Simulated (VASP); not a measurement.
# TlBi2 (P6/mmm) in VASP: single point with LDA

Aim: the single point of TlBi2 with LDA.

All numbers are computed with VASP 6.6.1; they aren't measurements. Logs are shortened: lines on timing, memory, paths and dates and some standing lists are left out, and cuts for length are marked.

**1. The cell of the first run**

It takes space group P6/mmm (No. 191, hexagonal). The conventional cell has a = 5.709 Å, b = 5.709 Å, c = 3.394 Å, α = 90.00°, β = 90.00°, γ = 120.00°. Within 4.5 Å of Tl (site symmetry 6/mmm) lie 2 Tl at 3.39 Å and 12 Bi at 3.71 Å. Within 4.3 Å of Bi (site symmetry -6m2) lie 5 Bi at 3.30 to 3.39 Å and 6 Tl at 3.71 Å.

**2. Single point, LDA**

INCAR reads:

```
SYSTEM = TlBi2
  PREC = Accurate
  ENCUT = 500
  EDIFF = 1E-6
  ISMEAR = 1
  SIGMA = 0.3
  LREAL = .FALSE.
  LASPH = .TRUE.
  NELM = 120
  ALGO = Normal
  ISIF = 2
  LWAVE = .FALSE.
  LCHARG = .TRUE.
  LELF = .TRUE.
  LVHAR = .TRUE.
  NBANDS = 28
  ISYM = 0
  GGA_COMPAT = .FALSE.
```

KPOINTS reads:

```
Automatic mesh
0
Gamma
  4 4 5
  0.5 0.5 0.5
```

POSCAR reads:

```
TlBi2
1.0
    5.7086650000      0.0000000000      0.0000000000
   -2.8543325000      4.9438489117      0.0000000000
    0.0000000000      0.0000000000      3.3937560000
Tl Bi
1 2
Direct
    0.0000000000      0.0000000000      0.0000000000
    0.6666666667      0.3333333333      0.5000000000
    0.3333333333      0.6666666667      0.5000000000
```

Potentials or basis: VASP PAW LDA potentials, release 64 (Tl_d, Bi_d).

Command:

```sh
cat potpaw_LDA.64/Tl_d/POTCAR potpaw_LDA.64/Bi_d/POTCAR > POTCAR
mpirun -np 1 vasp_std > vasp.out
```

OUTCAR:

```text
SYSTEM = TlBi2
   PREC = Accurate
   ENCUT = 500
   EDIFF = 1E-6
   ISMEAR = 1
   LREAL = .FALSE.
   LASPH = .TRUE.
   NELM = 120
   ISIF = 2
   ISYM = 0

 ion  position               nearest neighbor table
   1  0.000  0.000  0.000-   2 3.71   3 3.71   2 3.71   3 3.71   2 3.71   2 3.71   3 3.71   3 3.71
                             2 3.71   2 3.71   3 3.71   3 3.71
   2  0.667  0.333  0.500-   3 3.30   3 3.30   3 3.30   1 3.71   1 3.71   1 3.71   1 3.71   1 3.71
                             1 3.71
   3  0.333  0.667  0.500-   2 3.30   2 3.30   2 3.30   1 3.71   1 3.71   1 3.71   1 3.71   1 3.71
                             1 3.71

IMPORTANT INFORMATION: All symmetrisations will be switched off!
NOSYMM: (Re-)initialisation of all symmetry stuff for point group C_1.

----------------------------------------------------------------------------------------

                                     Primitive cell

  volume of cell :      95.7812

  direct lattice vectors                    reciprocal lattice vectors
     5.708665000  0.000000000  0.000000000     0.175172304  0.101135777  0.000000000
    -2.854332500  4.943848912  0.000000000     0.000000000  0.202271554  0.000000000
     0.000000000  0.000000000  3.393756000     0.000000000  0.000000000  0.294658779

  length of vectors
     5.708665000  5.708665000  3.393756000     0.202271554  0.202271554  0.294658779

  position of ions in fractional coordinates (direct lattice)
     0.000000000  0.000000000  0.000000000
     0.666666667  0.333333333  0.500000000
     0.333333333  0.666666667  0.500000000

  ion indices of the primitive-cell ions
   primitive index   ion index
                 1           1
                 2           2
                 3           3

----------------------------------------------------------------------------------------

 KPOINTS: Automatic mesh

Automatic generation of k-mesh.
 Grid dimensions read from file:
 generate k-points for:    4    4    5

 Generating k-lattice:

  Cartesian coordinates                     Fractional coordinates (reciprocal lattice)
     0.043793076  0.025283944  0.000000000     0.250000000  0.000000000  0.000000000
     0.000000000  0.050567888  0.000000000     0.000000000  0.250000000  0.000000000
     0.000000000  0.000000000  0.058931756     0.000000000  0.000000000  0.200000000

  Length of vectors
     0.050567888  0.050567888  0.058931756

  Shift w.r.t. Gamma in fractional coordinates (k-lattice)
     0.500000000  0.500000000  0.500000000

 Subroutine IBZKPT returns following result:
 ===========================================

 Found    120 irreducible k-points:

 Following reciprocal coordinates:
            Coordinates               Weight
  0.125000  0.125000  0.100000      2.000000
 -0.125000  0.250000  0.100000      2.000000
 -0.250000  0.125000  0.100000      2.000000
 -0.125000 -0.125000  0.100000      2.000000
  0.125000 -0.250000  0.100000      2.000000
  0.250000 -0.125000  0.100000      2.000000
[... 16 lines left out ...]
  0.125000  0.250000  0.100000      2.000000
 -0.250000  0.375000  0.100000      2.000000
 [... further k-points ...]
   k-points           NKPTS =    120   k-points in BZ     NKDIM =    120   number of bands    NBANDS=     28
   number of dos      NEDOS =    301   number of ions     NIONS =      3
   total plane-waves  NPLWV =  49392
   dimension x,y,z NGX =    42 NGY =   42 NGZ =   28
   dimension x,y,z NGXF=    84 NGYF=   84 NGZF=   56
   ions per type =               1   2
   NGX,Y,Z   is equivalent  to a cutoff of  12.23, 12.23, 13.72 a.u.
   NGXF,Y,Z  is equivalent  to a cutoff of  24.46, 24.46, 27.43 a.u.
 SYSTEM =  TlBi2
   PREC   = accura    normal or accurate (medium, high low for compatibility)
   ISTART =      0    job   : 0-new  1-cont  2-samecut
   ICHARG =      2    charge: 1-file 2-atom 10-const
   ISPIN  =      1    spin polarized calculation?
   LNONCOLLINEAR =      F non collinear calculations
   LSORBIT =      F    spin-orbit coupling
   LASPH  =      T    aspherical Exc in radial PAW
   ENCUT  =  500.0 eV  36.75 Ry    6.06 a.u.  10.41 10.41  6.19*2*pi/ulx,y,z
   NELM   =    120;   NELMIN=  2; NELMDL= -5     # of ELM steps
   EDIFF  = 0.1E-05   stopping-criterion for ELM
   LREAL  =      F    real-space projection
   EDIFFG = 0.1E-04   stopping-criterion for IOM
   NSW    =      0    number of steps for IOM
   IBRION =     -1    ionic relax: 0-MD 1-quasi-New 2-CG
   NFREE  =      0    steps in history (QN), initial steepest desc. (CG)
   ISIF   =      2    stress and relaxation
   ISYM   =      0    0-nonsym 1-usesym 2-fastsym
   POTIM  = 0.5000    time-step for ionic-motion
   TEBEG  =    0.0;   TEEND  =   0.0 temperature during run
   PSTRESS=    0.0 pullay stress
   NELECT =      43.0000    total number of electrons
   NUPDOWN=      -1.0000    fix difference up-down
   EMIN   =  10.00;   EMAX   =-10.00  energy-range for DOS
   EFERMI =   0.00;   METHOD = LEGACY
   ISMEAR =     1;   SIGMA  =   0.30  broadening in eV -4-tet -1-fermi 0-gaus
   EFERMI_NEDOS =   21; number of points for ismear=-14 and -15
   IALGO  =     38    algorithm
   IMIX   =      4    mixing-type and parameters
     AMIX     =   0.40;   BMIX     =  1.00
     AMIX_MAG =   1.60;   BMIX_MAG =  1.00
  volume/ion in A,a.u.               =      31.93       215.45
  Fermi-wavevector in a.u.,A,eV,Ry     =   1.253538  2.368843 21.379619  1.571358
  Thomas-Fermi vector in A             =   2.387386
   LORBIT       =      0    0 simple, 1 ext, 2 COOP (PROOUT), +10 PAW based schemes
   GGA     = CA    functional components
   LHFCALC =     F    Hartree Fock is set to
   AEXX    =    0.0000 exact exchange contribution
   IVDW    =     0    specifies the selected vdW correction
   LEPSILON=     F    determine dielectric tensor
   LRPA    =     F    only Hartree local field effects (RPA)
 non-spin polarized calculation
 Methfessel and Paxton  Order N= 1 SIGMA  =   0.30
  energy-cutoff  :      500.00
  volume of cell :       95.78
 maximum number of plane-waves:      2450
 NGX is ok and might be reduce to    42

 number of electron      42.9999997 magnetization

 Free energy of the ion-electron system (eV)
  ---------------------------------------------------
  ext. energy  EPLUGINS =         0.00000000
  ---------------------------------------------------
  free energy    TOTEN  =       -12.16464724 eV

  energy without entropy =      -12.15059035  energy(sigma->0) =      -12.15996161

 E-fermi :   6.6224     XC(G=0): -10.2458

 val. band max:        6.6018468381   @ k =  -0.1250   0.2500   0.1000
 cond. band min:       6.6768375847   @ k =   0.3750   0.3750   0.3000
 fundamental gap:      0.0749907465
 Fermi energy:         6.6223681464

 k-point     1 :       0.1250    0.1250    0.1000
  band No.  band energies     occupation
      1     -16.2215      2.00000
      2     -16.1981      2.00000
      3     -16.1953      2.00000
      4     -16.1152      2.00000
      5     -16.0973      2.00000
      6     -16.0911      2.00000
[... 20 lines left out ...]
     27      13.2955      0.00000
     28      14.9212      0.00000

 k-point     2 :      -0.1250    0.2500    0.1000
  band No.  band energies     occupation
      1     -16.2215      2.00000
      2     -16.1981      2.00000
      3     -16.1953      2.00000
      4     -16.1152      2.00000
      5     -16.0973      2.00000
      6     -16.0911      2.00000
[... 20 lines left out ...]
     27      13.2955      0.00000
     28      14.9212      0.00000

 k-point     3 :      -0.2500    0.1250    0.1000
  band No.  band energies     occupation
      1     -16.2215      2.00000
      2     -16.1981      2.00000
      3     -16.1953      2.00000
      4     -16.1152      2.00000
      5     -16.0973      2.00000
      6     -16.0911      2.00000
[... 20 lines left out ...]
     27      13.2955      0.00000
     28      14.9212      0.00000

 k-point     4 :      -0.1250   -0.1250    0.1000
  band No.  band energies     occupation
      1     -16.2215      2.00000
      2     -16.1981      2.00000
      3     -16.1953      2.00000
      4     -16.1152      2.00000
      5     -16.0973      2.00000
      6     -16.0911      2.00000
[... 20 lines left out ...]
     27      13.2955      0.00000
     28      14.9212      0.00000

 k-point     5 :       0.1250   -0.2500    0.1000
  band No.  band energies     occupation
      1     -16.2215      2.00000
      2     -16.1981      2.00000
      3     -16.1953      2.00000
      4     -16.1152      2.00000
      5     -16.0973      2.00000
      6     -16.0911      2.00000
[... 20 lines left out ...]
     27      13.2955      0.00000
     28      14.9212      0.00000

 k-point     6 :       0.2500   -0.1250    0.1000
  band No.  band energies     occupation
      1     -16.2215      2.00000
      2     -16.1981      2.00000
      3     -16.1953      2.00000
      4     -16.1152      2.00000
      5     -16.0973      2.00000
      6     -16.0911      2.00000
[... 463 lines left out ...]
      5     -16.0989      2.00000
      6     -16.0860      2.00000
[... 20 lines left out ...]
     27      12.6938      0.00000
     28      15.0517      0.00000

 k-point    22 :       0.3750   -0.1250    0.1000
  band No.  band energies     occupation
      1     -16.2256      2.00000
      2     -16.2090      2.00000
      3     -16.2051      2.00000
      4     -16.1137      2.00000
      5     -16.0989      2.00000
      6     -16.0860      2.00000
[... 20 lines left out ...]
     27      12.6938      0.00000
     28      15.0504      0.00000

 k-point    23 :       0.1250    0.2500    0.1000
  band No.  band energies     occupation
      1     -16.2256      2.00000
      2     -16.2090      2.00000
      3     -16.2051      2.00000
      4     -16.1137      2.00000
      5     -16.0989      2.00000
      6     -16.0860      2.00000
[... 20 lines left out ...]
     27      12.6938      0.00000
     28      15.0503      0.00000

 k-point    24 :      -0.2500    0.3750    0.1000
  band No.  band energies     occupation
      1     -16.2256      2.00000
      2     -16.2090      2.00000
      3     -16.2051      2.00000
      4     -16.1137      2.00000
      5     -16.0989      2.00000
      6     -16.0860      2.00000
[... 20 lines left out ...]
     27      12.6938      0.00000
     28      15.0505      0.00000

 [... further k-points ...]

------------------------ aborting loop because EDIFF is reached ----------------------------------------

  FORCE on cell =-STRESS in cart. coord.  units (eV):
  Direction    XX          YY          ZZ          XY          YZ          ZX
  --------------------------------------------------------------------------------------
  -------------------------------------------------------------------------------------
  Total       -1.8144000     -1.8144046     -2.5425088      0.0000072     -0.0000068      0.0000035
  in kB      -30.3503179    -30.3503956    -42.5297353      0.0001197     -0.0001135      0.0000594
  external PRESSURE =     -34.4101496 kB  Pullay stress =       0.0000000 kB

 VOLUME and BASIS-vectors are now :
 -----------------------------------------------------------------------------
  energy-cutoff  :      500.00
  volume of cell :       95.78
      direct lattice vectors                 reciprocal lattice vectors
     5.708665000  0.000000000  0.000000000     0.175172304  0.101135777  0.000000000
    -2.854332500  4.943848912  0.000000000     0.000000000  0.202271554  0.000000000
     0.000000000  0.000000000  3.393756000     0.000000000  0.000000000  0.294658779

 POSITION                                       TOTAL-FORCE (eV/Angst)
 -----------------------------------------------------------------------------------
      0.00000      0.00000      0.00000        -0.000001     -0.000000     -0.000004
      2.85433      1.64795      1.69688         0.000003      0.000000      0.000005
     -0.00000      3.29590      1.69688        -0.000002      0.000000     -0.000001
 -----------------------------------------------------------------------------------
    total drift:                               -0.000003     -0.000000      0.000009

  FREE ENERGIE OF THE ION-ELECTRON SYSTEM (eV)
  ---------------------------------------------------
  free  energy   TOTEN  =       -12.1646472448 eV

  energy  without entropy=      -12.1505903490  energy(sigma->0) =      -12.15996161
```

Wall time 3.7 min (1 thread of Intel Xeon 8481C, shared host); peak memory 0.38 GiB.

What came out:

```
Free energy            : -12.1646 eV
Pressure               : -3.4 GPa
Band gap on the k mesh : zero (an odd number of electrons rules out a gap without spin polarisation)
```

Stress tensor (GPa, compression positive):
```
-3.04  0.00  0.00
 0.00 -3.04  0.00
 0.00  0.00 -4.25
```

Caveat: the k points lie up to 0.37 Å⁻¹ apart, too coarse for converged energies and pressures of a metal; spin-orbit coupling is left out, which moves the levels of the heavy elements.

The gap in the log of VASP goes by the Fermi energy; the results here count the filled bands.